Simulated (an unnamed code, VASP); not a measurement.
# One calculation of CdF3, two programs

```
CELL_PARAMETERS angstrom
4.50719 0.00000 0.00000
0.00000 4.50719 0.00000
0.00000 0.00000 4.50719
ATOMIC_POSITIONS crystal
Cd 0.00000 0.00000 0.00000
Cd 0.50000 0.50000 0.50000
F 0.00000 0.50000 0.25000
F 0.00000 0.50000 0.75000
F 0.25000 0.00000 0.50000
F 0.75000 0.00000 0.50000
F 0.50000 0.75000 0.00000
F 0.50000 0.25000 0.00000
```

Alike in both runs: functional PBE; k mesh 8 × 8 × 8; occupations gaussian, width 0.1 eV; collinear spin.

The unnamed code relaxed the structure, and its values are those at the end. VASP's run is a single point on that final structure, the one shown.

|  | VASP | unnamed code |
| --- | --- | --- |
| version | VASP 6.6.1 | unnamed code |
| potentials or method | VASP PAW PBE potentials, release 64 (Cd, F) | scalar-relativistic, plane waves, PAW |
| plane-wave cutoff (eV) | 600 | 420 |
| valence electrons in the cell | 66 | 82 |

The unnamed code gave:

```
gap on the k mesh at the Fermi level (eV)                     : none
pressure (GPa)                                                : 0.0
net moment per atom (μB)                                      : 0.25
size of the moment on the site where the two differ most (μB) : 0.34
```

Problem. Which values does VASP return?

Solution. gap on the k mesh at the Fermi level (eV): none; pressure (GPa): -0.1; net moment per atom (μB): 0.25; size of the moment on the site where the two differ most (μB): 0.32.

Site moments also hang on the region over which each program counts them. A gap of «none» marks a metal or a gap that the smearing closes. VASP's potentials hold 66 valence electrons a cell and the unnamed code's 82, so a difference there can come from the potentials and not from the codes.

Time and hardware:

|  | unnamed code | VASP |
| --- | --- | --- |
| wall time | 31 s | not given |
| run on | 1 thread | 1 core |
| processor | Intel Xeon 6975P-C (Granite Rapids) | Intel Xeon 8259CL |
| launch command | `dft run input.yaml --threads 1 --pin off --max-ram 2560MiB --backend cpu --events-out ev --progress --plain --runs-dir out` | `mpirun -np 1 vasp_std > vasp.out` |

Each time is that of a single run on a shared host, so it is rough. The unnamed code's time covers its whole relaxation, of 3 steps. The unnamed code was a development build.
